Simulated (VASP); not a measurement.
ZnSnP2:

```
Zn Sn P
1.0
     4.00522    0.00000    0.00000
     0.00000    4.00522    0.00000
     0.00000    0.00000    5.62996
Zn Sn P
1 1 2
Direct
  0.00000 0.00000 0.00000
  0.50000 0.50000 0.50000
  0.00000 0.50000 0.22692
  0.50000 0.00000 0.77308
```

Program: VASP 6.6.1. Alike in all runs: task single point; no spin polarisation; cell as given; smearing gaussian 0.01 eV.

Q: Order these runs on this cell by their band gap on the k mesh, lowest first.
A. level LDA; potentials or basis VASP PAW LDA potentials, release 64 (Zn, Sn_d, P); k mesh 4 × 4 × 2; cutoff (eV) 500
B. level PBE; potentials or basis VASP PAW PBE potentials, release 64 (Zn, Sn_d, P); k mesh 6 × 6 × 4; cutoff (eV) 500
C. level r2SCAN; potentials or basis VASP PAW PBE potentials, release 64 (Zn, Sn_d, P); k mesh 4 × 4 × 2; cutoff (eV) 550

A: A (0.41 eV), B (0.57 eV), C (0.86 eV).

Caveats: some runs use coarse meshes; spin-orbit coupling is left out, which moves the levels of the heavy elements; semilocal functionals underestimate gaps, and a narrow one can read as zero (at least some runs).

A k mesh can miss the band edges.

Wall time of the runs with 4 atoms in the input: LDA single point, 22 s; PBE single point, 52 s; r2SCAN single point, 88 s. They ran on one MPI rank of Intel Xeon Platinum 8259CL (Skylake/Cascade Lake). Launch command: `mpirun -np 1 vasp_std > vasp.out`. The times give a sense of scale, and aren't a controlled comparison. The hosts were shared, so the times are rough.
